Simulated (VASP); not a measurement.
# Hf2Nb (Fd-3m) in VASP: a series of runs

The runs below take Hf2Nb through single point, with PBE.

Program: VASP 6.6.1. These are calculated values, not measurements. Logs are shortened: lines on timing, memory, paths and dates and some standing lists are left out, and cuts for length are marked.

## (1) The cell of the first run

The structure is cubic, space group Fd-3m (No. 227). The conventional cell has a = 7.628 Å, b = 7.628 Å, c = 7.628 Å, α = 90.00°, β = 90.00°, γ = 90.00°. Hf (site symmetry -3m) has 6 Hf at 2.70 Å and 6 Nb at 3.16 Å within 3.6 Å. Within 4.2 Å of Nb (site symmetry -43m) lie 12 Hf at 3.16 Å and 4 Nb at 3.30 Å.

## (2) Single point, PBE

Contents of INCAR:

```
ALGO     = Fast           # electronic algorithm
EDIFF    = 1E-6           # SCF threshold, eV
ENCUT    = 520            # plane-wave cutoff, eV
GGA      = PE             # functional
ISIF     = 2              # what is computed and relaxed
ISMEAR   = 0              # smearing method
LASPH    = True           # aspherical terms in the spheres
LCHARG   = False          # write CHGCAR
LREAL    = False          # projectors in reciprocal space
LWAVE    = False          # write WAVECAR
NBANDS   = 42             # bands
NELM     = 60             # most SCF steps
PREC     = Accurate       # precision mode
SIGMA    = 0.1            # smearing width, eV
```

Contents of KPOINTS:

```
k-points
0
Gamma
  4 4 4
```

Contents of POSCAR:

```
Hf2Nb
1.0
    0.0000000000      3.8137804407      3.8137804407
    3.8137804407      0.0000000000      3.8137804407
    3.8137804407      3.8137804407      0.0000000000
Hf Nb
4 2
Direct
    0.6250000000      0.6250000000      0.6250000000
    0.1250000000      0.6250000000      0.6250000000
    0.6250000000      0.6250000000      0.1250000000
    0.6250000000      0.1250000000      0.6250000000
    0.0000000000      0.0000000000      0.0000000000
    0.2500000000      0.2500000000      0.2500000000
```

Potentials or basis: VASP PAW PBE potentials, release 64 (Hf_pv, Nb_sv).

The run is started by

```sh
> cat potpaw_PBE.64/Hf_pv/POTCAR potpaw_PBE.64/Nb_sv/POTCAR > POTCAR
> mpirun -np 1 vasp_std > vasp.out
```

OUTCAR:

```text
EDIFF = 1E-6
   ENCUT = 520
   GGA = PE
   ISIF = 2
   ISMEAR = 0
   LASPH = True
   LREAL = False
   NELM = 60
   PREC = Accurate

 ion  position               nearest neighbor table
   1  0.625  0.625  0.625-   2 2.70   3 2.70   4 2.70   3 2.70   4 2.70   2 2.70   6 3.16   5 3.16
                             6 3.16   5 3.16   6 3.16   5 3.16
   2  0.125  0.625  0.625-   1 2.70   3 2.70   4 2.70   1 2.70   3 2.70   4 2.70   5 3.16   6 3.16
                             5 3.16   5 3.16   6 3.16   6 3.16
   3  0.625  0.625  0.125-   1 2.70   1 2.70   2 2.70   4 2.70   4 2.70   2 2.70   6 3.16   5 3.16
                             6 3.16   5 3.16   6 3.16   5 3.16
   4  0.625  0.125  0.625-   1 2.70   3 2.70   1 2.70   2 2.70   3 2.70   2 2.70   5 3.16   6 3.16
                             5 3.16   6 3.16   6 3.16   5 3.16
   5  0.000  0.000  0.000-   1 3.16   3 3.16   4 3.16   1 3.16   2 3.16   3 3.16   1 3.16   2 3.16
                             4 3.16   2 3.16   3 3.16   4 3.16
   6  0.250  0.250  0.250-   2 3.16   3 3.16   4 3.16   1 3.16   2 3.16   4 3.16   1 3.16   2 3.16
                             3 3.16   1 3.16   3 3.16   4 3.16

  LATTYP: Found a face centered cubic cell.
 ALAT       =     7.6275608814

  Lattice vectors:

 A1 = (   0.0000000000,   3.8137804407,   3.8137804407)
 A2 = (   3.8137804407,   0.0000000000,   3.8137804407)
 A3 = (   3.8137804407,   3.8137804407,   0.0000000000)

Analysis of symmetry for initial positions (statically):
=====================================================================
 Subroutine PRICEL returns:
 Original cell was already a primitive cell.

 Routine SETGRP: Setting up the symmetry group for a
 face centered cubic supercell.

 Subroutine GETGRP returns: Found 48 space group operations
 (whereof 24 operations were pure point group operations)
 out of a pool of 48 trial point group operations.

The static configuration has the point symmetry T_d .
 The point group associated with its full space group is O_h .

Analysis of symmetry for dynamics (positions and initial velocities):
=====================================================================
 Subroutine PRICEL returns:
 Original cell was already a primitive cell.

 Routine SETGRP: Setting up the symmetry group for a
 face centered cubic supercell.

 Subroutine GETGRP returns: Found 48 space group operations
 (whereof 24 operations were pure point group operations)
 out of a pool of 48 trial point group operations.

The dynamic configuration has the point symmetry T_d .
 The point group associated with its full space group is O_h .

 Subroutine INISYM returns: Found 48 space group operations
 (whereof 24 operations are pure point group operations),
 and found     1 'primitive' translations

----------------------------------------------------------------------------------------

                                     Primitive cell

  volume of cell :     110.9423

  direct lattice vectors                    reciprocal lattice vectors
     0.000000000  3.813780441  3.813780441    -0.131103509  0.131103509  0.131103509
     3.813780441  0.000000000  3.813780441     0.131103509 -0.131103509  0.131103509
     3.813780441  3.813780441  0.000000000     0.131103509  0.131103509 -0.131103509

  length of vectors
     5.393500023  5.393500023  5.393500023     0.227077939  0.227077939  0.227077939

  position of ions in fractional coordinates (direct lattice)
     0.625000000  0.625000000  0.625000000
     0.125000000  0.625000000  0.625000000
     0.625000000  0.625000000  0.125000000
     0.625000000  0.125000000  0.625000000
     0.000000000  0.000000000  0.000000000
     0.250000000  0.250000000  0.250000000

  ion indices of the primitive-cell ions
   primitive index   ion index
                 1           1
                 2           2
                 3           3
                 4           4
                 5           5
                 6           6

----------------------------------------------------------------------------------------

 KPOINTS: k-points

Automatic generation of k-mesh.
 Grid dimensions read from file:
 generate k-points for:    4    4    4

 Generating k-lattice:

  Cartesian coordinates                     Fractional coordinates (reciprocal lattice)
    -0.032775877  0.032775877  0.032775877     0.250000000  0.000000000  0.000000000
     0.032775877 -0.032775877  0.032775877     0.000000000  0.250000000  0.000000000
     0.032775877  0.032775877 -0.032775877     0.000000000  0.000000000  0.250000000

  Length of vectors
     0.056769485  0.056769485  0.056769485

  Shift w.r.t. Gamma in fractional coordinates (k-lattice)
     0.000000000  0.000000000  0.000000000

 Subroutine IBZKPT returns following result:
 ===========================================

 Found      8 irreducible k-points:

 Following reciprocal coordinates:
            Coordinates               Weight
  0.000000  0.000000  0.000000      1.000000
  0.250000  0.000000  0.000000      8.000000
  0.500000  0.000000  0.000000      4.000000
  0.250000  0.250000  0.000000      6.000000
  0.500000  0.250000  0.000000     24.000000
 -0.250000  0.250000  0.000000     12.000000
  0.500000  0.500000  0.000000      3.000000
 -0.250000  0.500000  0.250000      6.000000
   k-points           NKPTS =      8   k-points in BZ     NKDIM =      8   number of bands    NBANDS=     42
   number of dos      NEDOS =    301   number of ions     NIONS =      6
   total plane-waves  NPLWV =  64000
   dimension x,y,z NGX =    40 NGY =   40 NGZ =   40
   dimension x,y,z NGXF=    80 NGYF=   80 NGZF=   80
   ions per type =               4   2
   NGX,Y,Z   is equivalent  to a cutoff of  12.33, 12.33, 12.33 a.u.
   NGXF,Y,Z  is equivalent  to a cutoff of  24.66, 24.66, 24.66 a.u.
 SYSTEM =  unknown system
   PREC   = accura    normal or accurate (medium, high low for compatibility)
   ISTART =      0    job   : 0-new  1-cont  2-samecut
   ICHARG =      2    charge: 1-file 2-atom 10-const
   ISPIN  =      1    spin polarized calculation?
   LNONCOLLINEAR =      F non collinear calculations
   LSORBIT =      F    spin-orbit coupling
   LASPH  =      T    aspherical Exc in radial PAW
   ENCUT  =  520.0 eV  38.22 Ry    6.18 a.u.  10.03 10.03 10.03*2*pi/ulx,y,z
   NELM   =     60;   NELMIN=  2; NELMDL= -5     # of ELM steps
   EDIFF  = 0.1E-05   stopping-criterion for ELM
   LREAL  =      F    real-space projection
   EDIFFG = 0.1E-04   stopping-criterion for IOM
   NSW    =      0    number of steps for IOM
   IBRION =     -1    ionic relax: 0-MD 1-quasi-New 2-CG
   NFREE  =      0    steps in history (QN), initial steepest desc. (CG)
   ISIF   =      2    stress and relaxation
   ISYM   =      2    0-nonsym 1-usesym 2-fastsym
   POTIM  = 0.5000    time-step for ionic-motion
   TEBEG  =    0.0;   TEEND  =   0.0 temperature during run
   PSTRESS=    0.0 pullay stress
   NELECT =      66.0000    total number of electrons
   NUPDOWN=      -1.0000    fix difference up-down
   EMIN   =  10.00;   EMAX   =-10.00  energy-range for DOS
   EFERMI =   0.00;   METHOD = LEGACY
   ISMEAR =     0;   SIGMA  =   0.10  broadening in eV -4-tet -1-fermi 0-gaus
   EFERMI_NEDOS =   21; number of points for ismear=-14 and -15
   IALGO  =     68    algorithm
   IMIX   =      4    mixing-type and parameters
     AMIX     =   0.40;   BMIX     =  1.00
     AMIX_MAG =   1.60;   BMIX_MAG =  1.00
  volume/ion in A,a.u.               =      18.49       124.78
  Fermi-wavevector in a.u.,A,eV,Ry     =   1.376862  2.601892 25.793236  1.895749
  Thomas-Fermi vector in A             =   2.502068
   LORBIT       =      0    0 simple, 1 ext, 2 COOP (PROOUT), +10 PAW based schemes
   GGA     = PE    functional components
   LHFCALC =     F    Hartree Fock is set to
   AEXX    =    0.0000 exact exchange contribution
   IVDW    =     0    specifies the selected vdW correction
   LEPSILON=     F    determine dielectric tensor
   LRPA    =     F    only Hartree local field effects (RPA)
 non-spin polarized calculation
 RMM-DIIS sequential band-by-band and
 Gauss-broadening in eV      SIGMA  =   0.10
  energy-cutoff  :      520.00
  volume of cell :      110.94
 maximum number of plane-waves:      3002
   NGX = 21   NGY = 21   NGZ = 21

 number of electron      66.0000007 magnetization

 Free energy of the ion-electron system (eV)
  ---------------------------------------------------
  ext. energy  EPLUGINS =         0.00000000
  ---------------------------------------------------
  free energy    TOTEN  =       -56.06231034 eV

  energy without entropy =      -56.02400859  energy(sigma->0) =      -56.04315947

 E-fermi :   7.3608     XC(G=0): -12.2162

 val. band max:        7.2985434697   @ k =   0.5000   0.0000   0.0000
 cond. band min:       7.4045689424   @ k =  -0.2500   0.5000   0.2500
 fundamental gap:      0.1060254727
 Fermi energy:         7.3608107279

 k-point     1 :       0.0000    0.0000    0.0000
  band No.  band energies     occupation
      1     -47.0862      2.00000
      2     -47.0502      2.00000
      3     -24.2439      2.00000
      4     -23.2535      2.00000
      5     -23.2535      2.00000
      6     -23.2535      2.00000
[... 34 lines left out ...]
     41      11.6693      0.00000
     42      12.8451      0.00000

 k-point     2 :       0.2500    0.0000    0.0000
  band No.  band energies     occupation
      1     -47.0825      2.00000
      2     -47.0540      2.00000
      3     -24.0323      2.00000
      4     -23.2677      2.00000
      5     -23.2677      2.00000
      6     -23.2565      2.00000
[... 34 lines left out ...]
     41      10.7110      0.00000
     42      12.5216      0.00000

 k-point     3 :       0.5000    0.0000    0.0000
  band No.  band energies     occupation
      1     -47.0774      2.00000
      2     -47.0592      2.00000
      3     -23.7873      2.00000
      4     -23.2975      2.00000
      5     -23.2975      2.00000
      6     -23.1677      2.00000
[... 177 lines left out ...]
      4     -23.2788      2.00000
      5     -23.2552      2.00000
      6     -23.2552      2.00000
[... 34 lines left out ...]
     41      11.1400      0.00000
     42      11.5023      0.00000

 k-point     8 :      -0.2500    0.5000    0.2500
  band No.  band energies     occupation
      1     -47.0684      2.00000
      2     -47.0684      2.00000
      3     -23.2822      2.00000
      4     -23.2822      2.00000
      5     -23.2094      2.00000
      6     -23.2094      2.00000
[... 34 lines left out ...]
     41      10.3314      0.00000
     42      10.4764      0.00000

------------------------ aborting loop because EDIFF is reached ----------------------------------------

  FORCE on cell =-STRESS in cart. coord.  units (eV):
  Direction    XX          YY          ZZ          XY          YZ          ZX
  --------------------------------------------------------------------------------------
  -------------------------------------------------------------------------------------
  Total       14.0564195     14.0564195     14.0564195      0.0000000     -0.0000000     -0.0000000
  in kB      202.9963524    202.9963524    202.9963524      0.0000000     -0.0000000     -0.0000000
  external PRESSURE =     202.9963524 kB  Pullay stress =       0.0000000 kB

 VOLUME and BASIS-vectors are now :
 -----------------------------------------------------------------------------
  energy-cutoff  :      520.00
  volume of cell :      110.94
      direct lattice vectors                 reciprocal lattice vectors
     0.000000000  3.813780441  3.813780441    -0.131103509  0.131103509  0.131103509
     3.813780441  0.000000000  3.813780441     0.131103509 -0.131103509  0.131103509
     3.813780441  3.813780441  0.000000000     0.131103509  0.131103509 -0.131103509

 POSITION                                       TOTAL-FORCE (eV/Angst)
 -----------------------------------------------------------------------------------
      4.76723      4.76723      4.76723         0.000000     -0.000000     -0.000000
      4.76723      2.86034      2.86034         0.000000     -0.000000      0.000000
      2.86034      2.86034      4.76723         0.000000     -0.000000      0.000000
      2.86034      4.76723      2.86034         0.000000      0.000000     -0.000000
      0.00000      0.00000      0.00000         0.000000      0.000000      0.000000
      1.90689      1.90689      1.90689        -0.000000     -0.000000     -0.000000
 -----------------------------------------------------------------------------------
    total drift:                               -0.000000      0.000000      0.000000

  FREE ENERGIE OF THE ION-ELECTRON SYSTEM (eV)
  ---------------------------------------------------
  free  energy   TOTEN  =       -56.0623103436 eV

  energy  without entropy=      -56.0240085923  energy(sigma->0) =      -56.04315947
```

It took 1.9 min on 1 thread of Intel Xeon 6975P-C (Granite Rapids), shared host; peak memory 0.25 GiB.

Results:

| Item | Value |
| --- | --- |
| Free energy | -56.0623 eV |
| Pressure | 20.3 GPa |
| Band gap on the k mesh | zero (bands 33 and 34 overlap by 0.74 eV) |

Caveat: the cell stands under pressure; spin-orbit coupling is left out, which moves the levels of the heavy elements.

## (3) Single point, PBE

This run uses another cell than the first one, of 21.33 Å³/atom.

Contents of INCAR:

```
ALGO = Fast
EDIFF = 1E-7
ENCUT = 520
GGA = PE
ISIF = 2
ISMEAR = 0
LASPH = T
LCHARG = F
LREAL = F
LWAVE = F
NBANDS = 42
NELM = 60
PREC = Accurate
SIGMA = 0.1
```

KPOINTS is that of step 2.

Edit POSCAR of step 2 so:

```diff
@@ -2,5 +2,5 @@
 1.0
-    0.0000000000      3.8137804407      3.8137804407
-    3.8137804407      0.0000000000      3.8137804407
-    3.8137804407      3.8137804407      0.0000000000
+    0.0000000000      3.9997022372      3.9997022372
+    3.9997022372      0.0000000000      3.9997022372
+    3.9997022372      3.9997022372      0.0000000000
 Hf Nb
```

Potentials or basis: VASP PAW PBE potentials, release 64 (Hf_pv, Nb_sv).

The run is started by

```sh
> cat potpaw_PBE.64/Hf_pv/POTCAR potpaw_PBE.64/Nb_sv/POTCAR > POTCAR
> mpirun -np 1 vasp_std > vasp.out
```

Wall time 4 min (1 thread of Intel Xeon 6975P-C (Granite Rapids), shared host); peak memory 0.27 GiB.

It converged, with:

```yaml
Free_energy: -57.0183 eV
Pressure: -0.2 GPa
Band_gap_on_the_k_mesh: zero (bands 33 and 34 overlap by 0.45 eV)
```

Levels at points of the mesh, in eV from the Fermi level:
```tsv
k point	band 31	band 32	band 33	band 34	band 35	band 36
(0.00, 0.00, 0.00)	-0.34	-0.34	0.12	0.12	0.12	1.57
(0.50, 0.00, 0.00)	0.06	0.08	0.08	0.20	0.20	0.42
(0.50, 0.50, 0.00)	-0.71	-0.71	-0.33	-0.33	0.53	0.53
```

Caveat: spin-orbit coupling is left out, which moves the levels of the heavy elements.

The gap in the log of VASP goes by the Fermi energy; the results here count the filled bands.